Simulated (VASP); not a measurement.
## ErCl: relaxation of shape and atoms at fixed volume with PBE

Crystal: ErCl.

```
Er Cl
1.0
     3.40722    0.00000    0.00000
    -1.70361    2.95074    0.00000
     0.00000    0.00000    4.30069
Er Cl
1 1
Direct
  0.00000 0.00000 0.50000
  0.66667 0.33333 0.00000
```

| Quantity | Value |
| --- | --- |
| Program | VASP 6.6.1 |
| Task | relaxation of shape and atoms at fixed volume |
| Functional | PBE |
| Potentials or basis | VASP PAW PBE potentials, release 64 (Er_3, Cl), 4f in core |
| Cutoff | 500 eV |
| k mesh | 18 × 18 × 14 |
| Occupations | gaussian, width 0.1 eV |
| Spin | no spin polarisation |
| Dipole correction | no |
| Mended | yes |
| Further INCAR settings | ALGO = Normal; EDIFF = 1e-07; IBRION = 2; EDIFFG = -0.01; NSW = 50; ISIF = 4 |

```yaml
Energy_gained_by_relaxing: 0.3 meV/atom
Ionic_steps: 3
Pressure_after_relaxing: 1.6 GPa
Band_gap_on_the_k_mesh: zero (bands 8 and 9 overlap by 0.09 eV)
```

The path:
| step | energy change (eV) | largest force (eV/Å) | pressure (GPa) | volume (Å³) |
| --- | --- | --- | --- | --- |
| 1 | 0.0000 | 0.0000 | 1.72 | 43.24 |
| 2 | -0.0005 | 0.0000 | 1.66 | 43.24 |
| 3 | -0.0005 | 0.0000 | 1.62 | 43.24 |

Final structure:
```
Er Cl
1.0
     3.41622    0.00000    0.00000
    -1.70811    2.95853    0.00000
     0.00000    0.00000    4.27807
Er Cl
1 1
Cartesian
  -1.7081 2.9585 2.1390
  1.7081 0.9862 0.0000
```

Levels at points of the mesh, in eV from the Fermi level:
```
           k point  band 4  band 5  band 6  band 7  band 8  band 9  band 10  band 11  band 12
(0.00, 0.00, 0.00)  -19.05   -6.97   -5.40   -5.40   -3.44    0.40     2.00     2.00     3.38
(0.50, 0.00, 0.00)  -18.22   -8.59   -7.28   -5.86   -1.75    1.63     1.72     2.08     3.45
(0.00, 0.00, 0.50)  -18.59   -8.79   -5.38   -5.38   -1.01    1.20     1.20     2.99     3.02
(0.50, 0.00, 0.50)  -18.31   -8.07   -7.34   -6.22   -1.31    1.09     1.96     4.28     4.77
```

Wall time 5.4 min on 1 thread of Intel(R) Xeon(R) Platinum 8375C CPU @ 2.90GHz (Ice Lake), with other jobs on the host, peak memory 0.3 GiB.

Caveat: spin-orbit coupling is left out, which moves the levels of the heavy elements; the 4f electrons are frozen in the core, so they carry no moment and show no levels; the run has no spin polarisation. Spin polarisation is off, so any magnetic state and its effect on volume and gap are missing.
